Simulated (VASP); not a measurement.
# TiTe3Mo in VASP: a series of runs

Runs on TiTe3Mo. Level: PBE. Tasks: single point.

Everything below comes from runs of VASP 6.6.1. Logs are shortened: lines on timing, memory, paths and dates and some standing lists are left out, and cuts for length are marked.

**1. The cell of the first run**

The typed cell holds 5 atoms: a = 3.697 Å, b = 3.697 Å, c = 9.874 Å, α = 90.00°, β = 90.00°, γ = 89.99°.

The cell was generated, and may not be a known phase.

**2. Single point, PBE**

File INCAR:

```
SYSTEM = TiTe3Mo
PREC = Accurate ; ENCUT = 520
EDIFF = 1E-6 ; ISMEAR = 0
SIGMA = 0.1 ; LREAL = .False.
LASPH = .True. ; NELM = 100
ALGO = Normal ; ISIF = 2
LWAVE = .False. ; LCHARG = .False.
GGA = PE ; NBANDS = 30
```

File KPOINTS:

```
regular mesh
0
Gamma
  6 6 2
  0 0 0
```

File POSCAR:

```
TiTe3Mo
1.0
    2.6144519532     -2.6140291741      0.0000000000
    2.6144519532      2.6140291741      0.0000000000
    0.0000000000      0.0000000000      9.8737471400
Ti Te Mo
1 3 1
Direct
    0.0000000000      0.0000000000      0.5000000000
    0.5000000000      0.5000000000      0.6546015367
    0.5000000000      0.5000000000      0.3453984633
    0.5000000000      0.5000000000      0.0000000000
    0.0000000000      0.0000000000      0.0000000000
```

Potentials or basis: VASP PAW PBE potentials, release 64 (Ti_sv, Te, Mo_sv).

Run with:

```
$ cat potpaw_PBE.64/Ti_sv/POTCAR potpaw_PBE.64/Te/POTCAR potpaw_PBE.64/Mo_sv/POTCAR > POTCAR
$ mpirun -np 1 vasp_std > vasp.out
```

OUTCAR:

```text
SYSTEM = TiTe3Mo
   PREC = Accurate
   ENCUT = 520
   EDIFF = 1E-6
   ISMEAR = 0
   LREAL = .False.
   LASPH = .True.
   NELM = 100
   ISIF = 2
   GGA = PE

 ion  position               nearest neighbor table
   1  0.000  0.000  0.500-   2 3.03   3 3.03   2 3.03   3 3.03   2 3.03   3 3.03   2 3.03   3 3.03

   2  0.500  0.500  0.655-   1 3.03   1 3.03   1 3.03   1 3.03   3 3.05   4 3.41
   3  0.500  0.500  0.345-   1 3.03   1 3.03   1 3.03   1 3.03   2 3.05   4 3.41
   4  0.500  0.500  0.000-   5 2.61   5 2.61   5 2.61   5 2.61   2 3.41   3 3.41
   5  0.000  0.000  0.000-   4 2.61   4 2.61   4 2.61   4 2.61

  LATTYP: Found a base centered orthorhombic cell.
 ALAT       =     5.2280583482
 B/A-ratio  =     1.0001617347
 C/A-ratio  =     1.8886069134

  Lattice vectors:

 A1 = (  -2.6144519532,  -2.6140291741,   0.0000000000)
 A2 = (   2.6144519532,  -2.6140291741,   0.0000000000)
 A3 = (   0.0000000000,   0.0000000000,   9.8737471400)

Analysis of symmetry for initial positions (statically):
=====================================================================
 Subroutine PRICEL returns:
 Original cell was already a primitive cell.

 Routine SETGRP: Setting up the symmetry group for a
 base centered orthorhombic supercell.

 Subroutine GETGRP returns: Found  8 space group operations
 (whereof  8 operations were pure point group operations)
 out of a pool of  8 trial point group operations.

The static configuration has the point symmetry D_2h.

Analysis of symmetry for dynamics (positions and initial velocities):
=====================================================================
 Subroutine PRICEL returns:
 Original cell was already a primitive cell.

 Routine SETGRP: Setting up the symmetry group for a
 base centered orthorhombic supercell.

 Subroutine GETGRP returns: Found  8 space group operations
 (whereof  8 operations were pure point group operations)
 out of a pool of  8 trial point group operations.

The dynamic configuration has the point symmetry D_2h.

 Subroutine INISYM returns: Found  8 space group operations
 (whereof  8 operations are pure point group operations),
 and found     1 'primitive' translations

----------------------------------------------------------------------------------------

                                     Primitive cell

  volume of cell :     134.9594

  direct lattice vectors                    reciprocal lattice vectors
     2.614451953 -2.614029174  0.000000000     0.191244670 -0.191275600  0.000000000
     2.614451953  2.614029174  0.000000000     0.191244670  0.191275600  0.000000000
[... 94 lines left out ...]
   NSW    =      0    number of steps for IOM
   IBRION =     -1    ionic relax: 0-MD 1-quasi-New 2-CG
   NFREE  =      0    steps in history (QN), initial steepest desc. (CG)
   ISIF   =      2    stress and relaxation
   ISYM   =      2    0-nonsym 1-usesym 2-fastsym
   POTIM  = 0.5000    time-step for ionic-motion
   TEBEG  =    0.0;   TEEND  =   0.0 temperature during run
   PSTRESS=    0.0 pullay stress
   NELECT =      44.0000    total number of electrons
   NUPDOWN=      -1.0000    fix difference up-down
   EMIN   =  10.00;   EMAX   =-10.00  energy-range for DOS
   EFERMI =   0.00;   METHOD = LEGACY
   ISMEAR =     0;   SIGMA  =   0.10  broadening in eV -4-tet -1-fermi 0-gaus
   EFERMI_NEDOS =   21; number of points for ismear=-14 and -15
   IALGO  =     38    algorithm
   IMIX   =      4    mixing-type and parameters
     AMIX     =   0.40;   BMIX     =  1.00
     AMIX_MAG =   1.60;   BMIX_MAG =  1.00
  volume/ion in A,a.u.               =      26.99       182.15
  Fermi-wavevector in a.u.,A,eV,Ry     =   1.126743  2.129235 17.273259  1.269549
  Thomas-Fermi vector in A             =   2.263426
   LORBIT       =      0    0 simple, 1 ext, 2 COOP (PROOUT), +10 PAW based schemes
   GGA     = PE    functional components
   LHFCALC =     F    Hartree Fock is set to
   AEXX    =    0.0000 exact exchange contribution
   IVDW    =     0    specifies the selected vdW correction
   LEPSILON=     F    determine dielectric tensor
   LRPA    =     F    only Hartree local field effects (RPA)
 non-spin polarized calculation
 Gauss-broadening in eV      SIGMA  =   0.10
  energy-cutoff  :      520.00
  volume of cell :      134.96
 maximum number of plane-waves:      3664
   NGX = 13   NGY = 13   NGZ = 37

 number of electron      43.9999995 magnetization

 Free energy of the ion-electron system (eV)
  ---------------------------------------------------
  ext. energy  EPLUGINS =         0.00000000
  ---------------------------------------------------
  free energy    TOTEN  =       -25.92952973 eV

  energy without entropy =      -25.86544877  energy(sigma->0) =      -25.89748925

 E-fermi :   7.2853     XC(G=0):  -9.9224

 val. band max:        7.2744620337   @ k =   0.5000   0.1667   0.5000
 cond. band min:       7.2915547514   @ k =   0.3333   0.1667   0.5000
 fundamental gap:      0.0170927177
 Fermi energy:         7.2852862917

 k-point     1 :       0.0000    0.0000    0.0000
  band No.  band energies     occupation
      1     -53.5021      2.00000
      2     -50.2876      2.00000
      3     -27.8236      2.00000
      4     -27.8236      2.00000
      5     -27.3551      2.00000
      6     -26.5435      2.00000
[... 781 lines left out ...]
     29       9.2591      0.00000
     30       9.7953      0.00000

 [... further k-points ...]

------------------------ aborting loop because EDIFF is reached ----------------------------------------

  FORCE on cell =-STRESS in cart. coord.  units (eV):
  Direction    XX          YY          ZZ          XY          YZ          ZX
  --------------------------------------------------------------------------------------
  -------------------------------------------------------------------------------------
  Total        0.0024219      0.0205731      0.2297151      0.0000000      0.0000000      0.0000000
  in kB        0.0287519      0.2442341      2.7270753      0.0000000      0.0000000      0.0000000
  external PRESSURE =       1.0000204 kB  Pullay stress =       0.0000000 kB

 VOLUME and BASIS-vectors are now :
 -----------------------------------------------------------------------------
  energy-cutoff  :      520.00
  volume of cell :      134.96
      direct lattice vectors                 reciprocal lattice vectors
     2.614451953 -2.614029174  0.000000000     0.191244670 -0.191275600  0.000000000
     2.614451953  2.614029174  0.000000000     0.191244670  0.191275600  0.000000000
     0.000000000  0.000000000  9.873747140     0.000000000  0.000000000  0.101278672

 POSITION                                       TOTAL-FORCE (eV/Angst)
 -----------------------------------------------------------------------------------
      0.00000      0.00000      4.93687        -0.000000      0.000000      0.000000
      2.61445      0.00000      6.46337        -0.000000      0.000000      0.003880
      2.61445      0.00000      3.41038         0.000000      0.000000     -0.003880
      2.61445      0.00000      0.00000         0.000000     -0.000000      0.000000
      0.00000      0.00000      0.00000        -0.000000      0.000000      0.000000
 -----------------------------------------------------------------------------------
    total drift:                               -0.000000     -0.000000     -0.000000

  FREE ENERGIE OF THE ION-ELECTRON SYSTEM (eV)
  ---------------------------------------------------
  free  energy   TOTEN  =       -25.9295297317 eV

  energy  without entropy=      -25.8654487673  energy(sigma->0) =      -25.89748925
```

OSZICAR:

```text
N       E                     dE             d eps       ncg     rms          rms(c)
DAV:   1     0.407698832106E+03    0.40770E+03   -0.19971E+04  1576   0.137E+03
DAV:   2     0.874161721442E+01   -0.39896E+03   -0.38623E+03  1718   0.382E+02
DAV:   3    -0.258779776965E+02   -0.34620E+02   -0.33207E+02  2478   0.965E+01
DAV:   4    -0.284469947142E+02   -0.25690E+01   -0.25429E+01  2266   0.204E+01
DAV:   5    -0.285670024778E+02   -0.12001E+00   -0.11996E+00  2226   0.374E+00    0.174E+01
DAV:   6    -0.395713063708E+02   -0.11004E+02   -0.57191E+01  2242   0.283E+01    0.376E+01
DAV:   7    -0.272898710827E+02    0.12281E+02   -0.75527E+01  2090   0.385E+01    0.113E+01
DAV:   8    -0.267241866523E+02    0.56568E+00   -0.13990E+01  1838   0.973E+00    0.757E+00
DAV:   9    -0.259592803843E+02    0.76491E+00   -0.29202E+00  1822   0.956E+00    0.280E+00
DAV:  10    -0.259353406621E+02    0.23940E-01   -0.12998E-01  2062   0.162E+00    0.152E+00
DAV:  11    -0.259335536199E+02    0.17870E-02   -0.80273E-03  2044   0.433E-01    0.111E+00
DAV:  12    -0.259297713782E+02    0.37822E-02   -0.11197E-02  1952   0.451E-01    0.366E-01
DAV:  13    -0.259296895512E+02    0.81827E-04   -0.56787E-04  2010   0.134E-01    0.208E-01
DAV:  14    -0.259295500917E+02    0.13946E-03   -0.60671E-04  2162   0.114E-01    0.741E-02
DAV:  15    -0.259295388874E+02    0.11204E-04   -0.28078E-05  1956   0.361E-02    0.387E-02
DAV:  16    -0.259295320957E+02    0.67917E-05   -0.31392E-05  2120   0.192E-02    0.202E-02
DAV:  17    -0.259295302529E+02    0.18428E-05   -0.13916E-05  1682   0.136E-02    0.106E-02
DAV:  18    -0.259295297317E+02    0.52125E-06   -0.27881E-06   924   0.517E-03
   1 F= -.25929530E+02 E0= -.25897489E+02  d E =-.640810E-01
```

Wall time 62 s (1 thread of AMD EPYC 9R45 (Zen 5), shared host); peak memory 0.27 GiB.

What came out:

* Free energy: -25.9295 eV
* Pressure: 0.1 GPa
* Largest force: 0.004 eV/Å
* Band gap on the k mesh: zero (bands 22 and 23 overlap by 1.19 eV)

Forces on the atoms (eV/Å):
```
Ti   0.000  0.000  0.000
Te   0.000  0.000  0.004
Te   0.000  0.000 -0.004
Te   0.000  0.000  0.000
Mo   0.000  0.000  0.000
```

Stress tensor (GPa, compression positive):
```
0.00 0.00 0.00
0.00 0.02 0.00
0.00 0.00 0.27
```

Levels at points of the mesh, in eV from the Fermi level:
| k point | band 20 | band 21 | band 22 | band 23 | band 24 | band 25 |
| --- | --- | --- | --- | --- | --- | --- |
| (0.00, 0.00, 0.00) | -1.01 | -0.90 | -0.90 | -0.16 | -0.07 | -0.07 |
| (0.50, 0.00, 0.00) | -0.37 | 0.05 | 0.08 | 0.46 | 0.48 | 0.79 |
| (0.50, 0.50, 0.00) | -1.24 | -1.24 | -0.31 | 0.39 | 0.57 | 1.37 |
| (0.00, 0.00, 0.50) | -1.03 | -1.01 | -1.00 | -1.00 | -0.04 | -0.04 |
| (0.50, 0.00, 0.50) | -0.47 | -0.05 | 0.05 | 0.34 | 0.47 | 0.81 |
| (0.50, 0.50, 0.50) | -1.27 | -0.88 | 0.01 | 0.01 | 0.45 | 0.57 |

Caveat: spin-orbit coupling is left out, which moves the levels of the heavy elements.

(Continued in part 2 of 2.)

The gap in the log of VASP goes by the Fermi energy; the results here count the filled bands.